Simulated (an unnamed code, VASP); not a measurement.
**Two plane-wave programs on Sb2As3**

File INCAR:

```
SYSTEM = Sb2As3
PREC = Accurate
ENCUT = 600
EDIFF = 1E-6
ISMEAR = 0
SIGMA = 0.1
LREAL = .FALSE.
LASPH = .TRUE.
NELM = 60
ALGO = Normal
ISIF = 3
LWAVE = .FALSE.
LCHARG = .FALSE.
GGA = PE
IBRION = 2
NSW = 90
EDIFFG = -0.04
```

KPOINTS

```
Automatic mesh
0
G
  6 6 6
  0 0 0
```

File POSCAR:

```
Sb2As3
1.0
    1.9540549319      1.1281741409      9.0580358148
   -1.9540549319      1.1281741409      9.0580358148
    0.0000000000     -2.2563482819      9.0580358148
Sb As
2 3
Direct
    0.4000000000      0.4000000000      0.4000000000
    0.6000000000      0.6000000000      0.6000000000
    0.0000000000      0.0000000000      0.0000000000
    0.2095000000      0.2095000000      0.2095000000
    0.7905000000      0.7905000000      0.7905000000
```

Input for the unnamed code:

```yaml
crystal:
  lattice:
    - [1.9540549319, 1.1281741409, 9.0580358148]
    - [-1.9540549319, 1.1281741409, 9.0580358148]
    - [0.0, -2.2563482819, 9.0580358148]
  atoms:
    - { symbol: Sb, position: [0.4, 0.4, 0.4] }
    - { symbol: Sb, position: [0.6, 0.6, 0.6] }
    - { symbol: As, position: [0.0, 0.0, 0.0] }
    - { symbol: As, position: [0.2095, 0.2095, 0.2095] }
    - { symbol: As, position: [0.7905, 0.7905, 0.7905] }
basis:
  ecutwfc: 420
kpoints:
  mp_grid: { grid: [6, 6, 6] }
hamiltonian:
  xc: pbe
scf:
  occupations: { method: gaussian, width: 0.1 }
  lower_state_search: "off"
output:
  forces: true
  stress: true
  eigenvalues: true
relax:
  adjacent_minimum: "off"
  f_tol: 0.04
  max_steps: 70
  cell: { stress_tol: 0.4 }
```

Alike in both runs: task relaxation of cell and atoms; functional PBE; k mesh 6 × 6 × 6; occupations gaussian, width 0.1 eV; no spin polarisation.

```csv
,VASP,unnamed code
version,VASP 6.6.1,unnamed code
potentials or method,"VASP PAW PBE potentials, release 64 (Sb, As)","scalar-relativistic, plane waves, PAW"
plane-wave cutoff (eV),600,420
valence electrons in the cell,25,75
```

VASP gave:

```
gap on the k mesh at the Fermi level, each at its own relaxed structure (eV)  : none
relaxed volume (Å³/atom)                                                      : 24.00
relaxed length of the cell vector where the two differ most in proportion (Å) : 8.617
```

**Question.** Which values does the unnamed code return?

**Answer.** gap on the k mesh at the Fermi level, each at its own relaxed structure (eV): none; relaxed volume (Å³/atom): 24.01; relaxed length of the cell vector where the two differ most in proportion (Å): 8.626.

A gap of «none» marks a metal or a gap that the smearing closes. VASP's potentials hold 25 valence electrons a cell and the unnamed code's 75, so a difference there can come from the potentials and not from the codes.

Spin-orbit coupling is off throughout.

Time and hardware:

- unnamed code: 83 s of wall time on 1 thread of an Intel Xeon Platinum 8259CL (Skylake/Cascade Lake), started by `dft run input.yaml --threads 1 --pin off --max-ram 2560MiB --backend cpu --events-out ev --progress --plain --runs-dir out`.

Each time is that of a single run on a host shared with other jobs, which can slow it. The unnamed code's time covers its whole relaxation, of 6 steps. The unnamed code was a development build.
